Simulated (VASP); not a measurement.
A run of VASP 6.6.1 is set up as follows.

INCAR

```
ALGO = Normal
DIPOL = 0.5 0.5 0.294
EDIFF = 1E-6
ENCUT = 420
GGA = RE
GGA_COMPAT = False
IDIPOL = 3
ISIF = 2
ISMEAR = 0
IVDW = 12
LASPH = True
LCHARG = False
LDIPOL = True
LREAL = False
LWAVE = False
NBANDS = 11
NELM = 120
NELMDL = -8
PREC = Accurate
SIGMA = 0.03
```

KPOINTS

```
k-points
0
Gamma
  12 12 1
```

The input POSCAR:

```
BP
1.0
    3.2093184257      0.0000000000      0.0000000000
   -1.6046592129      2.7793512855      0.0000000000
    0.0000000000      0.0000000000     23.8000000000
B P
1 1
Direct
    0.3333333333      0.6666666667      0.2941176471
    0.6666666667      0.3333333333      0.2941176471
```

Potentials or basis: VASP PAW PBE potentials, release 64 (B, P).

The run is started by

```bash
$ cat potpaw_PBE.64/B/POTCAR potpaw_PBE.64/P/POTCAR > POTCAR
$ mpirun -np 1 vasp_std > vasp.out
```

Problem. Estimate the band gap on the k mesh.

Solution. 0.93 eV.

Problem. What does it give for the dispersion energy per atom?

Solution. -0.278 eV.

Cost: the revPBE+D3(BJ) single point behind this (2 atoms in its input) took 90 s of wall time on one MPI rank of Intel Xeon 8259CL. The host was shared with other jobs.
